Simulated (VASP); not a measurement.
# CdTe: single point with PBE

Crystal: CdTe.

```
CELL_PARAMETERS angstrom
-0.01093 3.26902 3.26902
3.26902 -0.01093 3.26902
3.26902 3.26902 -0.01093
ATOMIC_POSITIONS crystal
Cd 0.99966 0.99966 0.99966
Te 0.25034 0.25034 0.25034
```

This cell differs from its parent crystal: strain along [111] -0.5%.

```yaml
Program: VASP 6.6.1
Task: single point
Functional: PBE
Potentials_or_basis: VASP PAW PBE potentials, release 64 (Cd, Te)
Cutoff: 500 eV
k_mesh: 4 × 4 × 4
Occupations: gaussian, width 0.01 eV
Spin: no spin polarisation
Dipole_correction: no
Further_INCAR_settings: ALGO = Normal; EDIFF = 1e-06; NBANDS = 16
```

```yaml
Pressure: 1.5 GPa
Band_gap_on_the_k_mesh: 0.65 eV, direct
```

Stress tensor (GPa, compression positive):
```
1.53 0.06 0.06
0.06 1.53 0.06
0.06 0.06 1.53
```

Levels at points of the mesh, in eV from the valence-band top:
```tsv
k point	band 6	band 7	band 8	band 9	band 10	band 11	band 12	band 13
(0.00, 0.00, 0.00)	-8.00	-0.02	-0.02	0.00	0.65	4.57	4.57	4.62
(0.50, 0.00, 0.00)	-7.66	-4.28	-0.75	-0.73	1.77	5.17	5.18	7.03
(0.50, 0.50, 0.00)	-7.53	-4.19	-1.79	-1.77	2.62	2.67	8.66	8.94
(0.50, 0.50, 0.50)	-7.66	-4.27	-0.76	-0.76	1.72	5.14	5.14	7.02
```

Wall time 9.8 s on 1 thread of Intel(R) Xeon(R) 6975P-C (Granite Rapids), with other jobs on the host, peak memory 0.2 GiB.

Caveat: the cell differs from its parent crystal (strain along [111] -0.5%); spin-orbit coupling is left out, which moves the levels of the heavy elements.
